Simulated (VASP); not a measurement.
# Ga2O3 (R-3c) in VASP: settings compared, part 2 of 2

VASP 6.6.1. Earlier steps stand in the parts before.

## 4. Single point, PBE

This run uses another cell than the first one, of 10.06 Å³/atom.

The input, INCAR:

```
SYSTEM = Ga2O3
ALGO     = Normal         ! electronic algorithm
EDIFF    = 1E-7           ! SCF threshold, eV
ENCUT    = 520            ! plane-wave cutoff, eV
GGA      = PE             ! functional
ISIF     = 2              ! what is computed and relaxed
ISMEAR   = -1             ! smearing method
LASPH    = .TRUE.         ! aspherical terms in the spheres
LCHARG   = .TRUE.         ! write CHGCAR
LELF     = .TRUE.         ! ELF
LREAL    = .FALSE.        ! projectors in reciprocal space
LVHAR    = .TRUE.       
LWAVE    = .FALSE.        ! write WAVECAR
NBANDS   = 55             ! bands
NELM     = 100            ! most SCF steps
PREC     = Accurate       ! precision mode
SIGMA    = 0.02           ! smearing width, eV
```

The input, KPOINTS:

```
k-points
0
G
  6 6 6
  0 0 0
```

The input, POSCAR:

```
Ga2O3
1.0
    2.5287876183      1.4599962121      4.5408729389
   -2.5287876183      1.4599962121      4.5408729389
    0.0000000000     -2.9199924243      4.5408729389
Ga O
4 6
Direct
    0.3558434303      0.3558434303      0.3558434303
    0.1441565697      0.1441565697      0.1441565697
    0.6441565697      0.6441565697      0.6441565697
    0.8558434303      0.8558434303      0.8558434303
    0.5531383682      0.9468616318      0.2500000000
    0.2500000000      0.5531383682      0.9468616318
    0.9468616318      0.2500000000      0.5531383682
    0.4468616318      0.0531383682      0.7500000000
    0.7500000000      0.4468616318      0.0531383682
    0.0531383682      0.7500000000      0.4468616318
```

Potentials or basis: VASP PAW PBE potentials, release 64 (Ga_d, O).

Launch:

```sh
$ cat potpaw_PBE.64/Ga_d/POTCAR potpaw_PBE.64/O/POTCAR > POTCAR
$ mpirun -np 1 vasp_std > vasp.out
```

OUTCAR:

```text
SYSTEM = Ga2O3
   EDIFF = 1E-7
   ENCUT = 520
   GGA = PE
   ISIF = 2
   ISMEAR = -1
   LASPH = .TRUE.
   LREAL = .FALSE.
   NELM = 100
   PREC = Accurate

 ion  position               nearest neighbor table
   1  0.356  0.356  0.356-   9 1.95   8 1.95  10 1.95   7 2.10   6 2.10   5 2.10   2 2.88
   2  0.144  0.144  0.144-  10 1.95   8 1.95   9 1.95   6 2.10   7 2.10   5 2.10   1 2.88
   3  0.644  0.644  0.644-   6 1.95   5 1.95   7 1.95  10 2.10   9 2.10   8 2.10   4 2.88
   4  0.856  0.856  0.856-   7 1.95   5 1.95   6 1.95   9 2.10  10 2.10   8 2.10   3 2.88
   5  0.553  0.947  0.250-   3 1.95   4 1.95   1 2.10   2 2.10
   6  0.250  0.553  0.947-   3 1.95   4 1.95   2 2.10   1 2.10
   7  0.947  0.250  0.553-   4 1.95   3 1.95   1 2.10   2 2.10
   8  0.447  0.053  0.750-   1 1.95   2 1.95   3 2.10   4 2.10
   9  0.750  0.447  0.053-   1 1.95   2 1.95   4 2.10   3 2.10
  10  0.053  0.750  0.447-   2 1.95   1 1.95   3 2.10   4 2.10

  LATTYP: Found a trigonal (rhomboedric) cell.
 ALAT       =     5.3986926941
 COS(alpha) =     0.5611890118

  Lattice vectors:

 A1 = (   2.5287876183,   1.4599962121,   4.5408729389)
 A2 = (  -2.5287876183,   1.4599962121,   4.5408729389)
 A3 = (   0.0000000000,  -2.9199924243,   4.5408729389)

Analysis of symmetry for initial positions (statically):
=====================================================================
 Subroutine PRICEL returns:
 Original cell was already a primitive cell.

 Routine SETGRP: Setting up the symmetry group for a
 trigonal (rhombohedral) supercell.

 Subroutine GETGRP returns: Found 12 space group operations
 (whereof  6 operations were pure point group operations)
 out of a pool of 12 trial point group operations.

The static configuration has the point symmetry S_6 .
 The point group associated with its full space group is D_3d.

Analysis of symmetry for dynamics (positions and initial velocities):
=====================================================================
 Subroutine PRICEL returns:
 Original cell was already a primitive cell.

[... 153 lines left out ...]
   LEPSILON=     F    determine dielectric tensor
   LRPA    =     F    only Hartree local field effects (RPA)
 non-spin polarized calculation
  energy-cutoff  :      520.00
  volume of cell :      100.59
 maximum number of plane-waves:      2730
   NGX = 21   NGY = 21   NGZ = 21

 number of electron      88.0000003 magnetization

 Free energy of the ion-electron system (eV)
  ---------------------------------------------------
  ext. energy  EPLUGINS =         0.00000000
  ---------------------------------------------------
  free energy    TOTEN  =       -59.39326608 eV

  energy without entropy =      -59.39326608  energy(sigma->0) =      -59.39326608

 E-fermi :   4.5442     XC(G=0): -11.9627

 val. band max:        4.1067262053   @ k =  -0.1667   0.1667   0.0000
 cond. band min:       6.4997700698   @ k =   0.0000   0.0000   0.0000
 fundamental gap:      2.3930438645
 Fermi energy:         4.5442258063

 k-point     1 :       0.0000    0.0000    0.0000
  band No.  band energies     occupation
      1     -14.5776      2.00000
      2     -12.7181      2.00000
      3     -12.7181      2.00000
      4     -12.6942      2.00000
      5     -12.6757      2.00000
      6     -12.6757      2.00000
[... 1381 lines left out ...]
     54      15.8597      0.00000
     55      16.1488      0.00000

 [... further k-points ...]

------------------------ aborting loop because EDIFF is reached ----------------------------------------

  FORCE on cell =-STRESS in cart. coord.  units (eV):
  Direction    XX          YY          ZZ          XY          YZ          ZX
  --------------------------------------------------------------------------------------
  -------------------------------------------------------------------------------------
  Total        0.6143882      0.6143882      0.5315946      0.0000000     -0.0000000      0.0000000
  in kB        9.7858554      9.7858554      8.4671337      0.0000000     -0.0000000      0.0000000
  external PRESSURE =       9.3462815 kB  Pullay stress =       0.0000000 kB

 VOLUME and BASIS-vectors are now :
 -----------------------------------------------------------------------------
  energy-cutoff  :      520.00
  volume of cell :      100.59
      direct lattice vectors                 reciprocal lattice vectors
     2.528787618  1.459996212  4.540872939     0.197723208  0.114155547  0.073407324
    -2.528787618  1.459996212  4.540872939    -0.197723208  0.114155547  0.073407324
     0.000000000 -2.919992424  4.540872939     0.000000000 -0.228311095  0.073407324

 POSITION                                       TOTAL-FORCE (eV/Angst)
 -----------------------------------------------------------------------------------
      0.00000     -0.00000      4.84752         0.000000     -0.000000      0.010813
      0.00000     -0.00000      1.96379         0.000000      0.000000     -0.010813
      0.00000     -0.00000      8.77510         0.000000      0.000000     -0.010813
      0.00000     -0.00000     11.65883         0.000000     -0.000000      0.010813
     -0.99564      1.46000      7.94653        -0.001836     -0.000000     -0.000000
     -0.76657     -1.59225      7.94653         0.000918     -0.001590     -0.000000
      1.76222      0.13225      7.94653         0.000918      0.001590     -0.000000
      0.99564     -1.46000      5.67609         0.001836     -0.000000      0.000000
      0.76657      1.59225      5.67609        -0.000918      0.001590     -0.000000
     -1.76222     -0.13225      5.67609        -0.000918     -0.001590     -0.000000
 -----------------------------------------------------------------------------------
    total drift:                               -0.000000     -0.000000     -0.000000

  FREE ENERGIE OF THE ION-ELECTRON SYSTEM (eV)
  ---------------------------------------------------
  free  energy   TOTEN  =       -59.3932660816 eV

  energy  without entropy=      -59.3932660816  energy(sigma->0) =      -59.39326608
```

OSZICAR:

```text
N       E                     dE             d eps       ncg     rms          rms(c)
DAV:   1     0.120819272757E+04    0.12082E+04   -0.39830E+04  4239   0.297E+03
DAV:   2     0.196695921783E+03   -0.10115E+04   -0.94769E+03  3584   0.818E+02
DAV:   3    -0.468960887210E+02   -0.24359E+03   -0.23750E+03  3980   0.260E+02
DAV:   4    -0.671856202883E+02   -0.20290E+02   -0.20049E+02  4451   0.801E+01
DAV:   5    -0.679150298862E+02   -0.72941E+00   -0.72783E+00  4609   0.158E+01    0.171E+01
DAV:   6    -0.593120067522E+02    0.86030E+01   -0.28989E+01  6309   0.579E+01    0.472E+00
DAV:   7    -0.594408536803E+02   -0.12885E+00   -0.27218E+00  3967   0.948E+00    0.325E+00
DAV:   8    -0.594234492280E+02    0.17404E-01   -0.48052E-01  5179   0.513E+00    0.130E+00
DAV:   9    -0.593920664792E+02    0.31383E-01   -0.16951E-01  5648   0.445E+00    0.193E-01
DAV:  10    -0.593931105237E+02   -0.10440E-02   -0.11183E-02  4934   0.992E-01    0.543E-02
DAV:  11    -0.593932510185E+02   -0.14049E-03   -0.13991E-03  4376   0.419E-01    0.265E-02
DAV:  12    -0.593932644454E+02   -0.13427E-04   -0.21612E-04  4272   0.127E-01    0.140E-02
DAV:  13    -0.593932663217E+02   -0.18763E-05   -0.25175E-05  4928   0.290E-02    0.383E-03
DAV:  14    -0.593932659985E+02    0.32318E-06   -0.23956E-06  4650   0.994E-03    0.141E-03
DAV:  15    -0.593932658244E+02    0.17417E-06   -0.29103E-07  3832   0.931E-03    0.111E-03
DAV:  16    -0.593932660670E+02   -0.24263E-06   -0.23694E-07  2877   0.313E-03    0.561E-04
DAV:  17    -0.593932660816E+02   -0.14588E-07   -0.51713E-08  2425   0.248E-03
   1 F= -.59393266E+02 E0= -.59393266E+02  d E =-.910769E-11
```

Run time: 2 min. Hardware: 1 thread of AMD EPYC 9R45 (Zen 5), shared host; peak memory 0.28 GiB.

Results:

| Item | Value |
| --- | --- |
| Free energy | -59.3933 eV |
| Pressure | 0.9 GPa |
| Largest force | 0.011 eV/Å |
| Band gap on the k mesh | 2.39 eV (least direct gap 2.63 eV) |

Forces in eV/Å, atoms in the order of the input:
```
Ga   0.000  0.000  0.011
Ga   0.000  0.000 -0.011
Ga   0.000  0.000 -0.011
Ga   0.000  0.000  0.011
O   -0.002  0.000  0.000
O    0.001 -0.002  0.000
O    0.001  0.002  0.000
O    0.002  0.000  0.000
O   -0.001  0.002  0.000
O   -0.001 -0.002  0.000
```

Levels at points of the mesh, in eV from the valence-band top:
```
           k point  band 41  band 42  band 43  band 44  band 45  band 46  band 47  band 48
(0.00, 0.00, 0.00)    -0.32    -0.31    -0.23    -0.23     2.39     6.30     6.55     8.51
(0.50, 0.00, 0.00)    -0.93    -0.93    -0.15    -0.15     6.01     6.01     6.37     6.37
(0.50, 0.50, 0.00)    -0.82    -0.69    -0.25    -0.15     6.12     6.34     7.23     7.27
(0.50, 0.50, 0.50)    -0.29    -0.29    -0.29    -0.29     5.47     5.47     7.48     7.48
```

A k mesh can miss the band edges.

## 5. Overview

```tsv
level	potentials or basis	cell	smearing	gap on the mesh (eV)	pressure (GPa)	largest force (eV/Å)
PBE	VASP PAW PBE potentials, release 64 (Ga_d, O)	a = 5.325 Å, angles 55.8°, 10 atoms, atomic positions A	fermi-dirac 0.02 eV	2.85	10.5	0.07
LDA	VASP PAW LDA potentials, release 64 (Ga_d, O)	a = 5.325 Å, angles 55.8°, 10 atoms, atomic positions A	gaussian 0.01 eV	2.80	-3.5	0.09
PBE	VASP PAW PBE potentials, release 64 (Ga_d, O)	a = 5.399 Å, angles 55.9°, 10 atoms, atomic positions B	fermi-dirac 0.02 eV	2.39	0.9	0.01
```

Alike in all rows: task single point; no spin polarisation; k mesh 6 × 6 × 6; cutoff (eV) 520.

Caveats: the cell stands under pressure (at least some runs); the cell stands under tension (at least some runs).

Absolute energies hang on the potentials; compare differences alone.
